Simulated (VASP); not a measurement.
PrSi2C2, 5 atoms in the cell. The typed cell holds 5 atoms: a = 3.835 Å, b = 3.841 Å, c = 5.564 Å, α = 70.03°, β = 69.84°, γ = 90.19°. 

- Program: VASP 6.6.1
- Task: single point
- Functional: PBE
- Potentials or basis: VASP PAW PBE potentials, release 64 (Pr, C, Si)
- Cutoff: 520 eV
- k mesh: 5 × 5 × 4, shifted
- Occupations: fermi-dirac, width 0.1 eV
- Spin: no spin polarisation
- Dipole correction: no
- k mesh for the DOS: 8 × 8 × 6
- Occupations for the DOS: tetrahedron
- Further INCAR settings: ALGO = Normal; EDIFF = 1e-06; NBANDS = 22

Potentials or basis: VASP PAW PBE potentials, release 64 (Pr, C, Si).

Run with:

```sh
$ cat potpaw_PBE.64/Pr/POTCAR potpaw_PBE.64/C/POTCAR potpaw_PBE.64/Si/POTCAR > POTCAR
$ cp INCAR.step1 INCAR
$ cp KPOINTS.step1 KPOINTS
$ mpirun -np 1 vasp_std > vasp.out
$ cp INCAR.step2 INCAR
$ cp KPOINTS.step2 KPOINTS
$ mpirun -np 1 vasp_std > vasp.out
```

Hardware: 1 thread of Intel Xeon 8481C, on a shared host.

Task: Estimate the wall time of this run.

Result: Wall time 9.4 min on 1 thread of Intel Xeon 8481C, with other jobs on the host, peak memory 0.46 GiB. Counts: k points 196.
